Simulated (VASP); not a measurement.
Input of a VASP 6.6.1 run:

Contents of INCAR:

```
SYSTEM = Ta2Bi4S7
PREC = Accurate ; ENCUT = 400
EDIFF = 1E-6 ; ISMEAR = -1
SIGMA = 0.05 ; LREAL = .FALSE.
LASPH = .TRUE. ; NELM = 120
ALGO = Normal ; ISIF = 2
LWAVE = .FALSE. ; LCHARG = .FALSE.
GGA = PE ; NBANDS = 74
GGA_COMPAT = .FALSE.
```

The input KPOINTS:

```
Automatic mesh
0
G
  4 2 2
  0 0 0
```

The input POSCAR:

```
Ta2Bi4S7
1.0
   -0.0213890000      3.9164180000     -0.0083710000
    6.7967370000     -1.9955340000      0.0344790000
   -0.5029710000      1.9860310000    -11.7574360000
Ta Bi S
2 4 7
Direct
    1.0013137236      0.9993058001      0.9977108162
    1.0051948232      0.5057643586      0.5089542281
    0.2197347033      0.0828232800      0.6233264859
    0.7875377993      0.9124224896      0.3578040260
    0.3311964795      0.5582855066      0.8630076047
    0.6402129641      0.4421724607      0.1472955874
    0.6447790602      0.2914970690      0.9356339326
    0.4204771516      0.7504976428      0.0524414161
    0.0132275551      0.8359674602      0.8134962924
   -0.0802678604      0.1384416480      0.1787326124
    0.4035056406      0.2165755437      0.4257768924
    0.8577612862      0.3494985504      0.6721382996
    0.1760764768      0.6283830817      0.3083606055
```

Potentials or basis: VASP PAW PBE potentials, release 64 (Ta_pv, Bi_d, S).

Run with:

```console
$ cat potpaw_PBE.64/Ta_pv/POTCAR potpaw_PBE.64/Bi_d/POTCAR potpaw_PBE.64/S/POTCAR > POTCAR
$ mpirun -np 1 vasp_std > vasp.out
```

(1) Predict the band gap on the k mesh.

(2) Estimate the largest force.

(3) What does it give for the pressure?

Answers

(1) zero (bands 62 and 63 overlap by 0.07 eV).

(2) 2.760 eV/Å.

(3) 3.3 GPa.

Caveat: the k points lie up to 0.46 Å⁻¹ apart; spin-orbit coupling is left out, which moves the levels of the heavy elements.

Time and hardware: the PBE single point behind this (13 atoms in its input) needed 9.7 min of wall time on one MPI rank of Intel Xeon 8259CL. The host was shared with other jobs, which can slow a run.
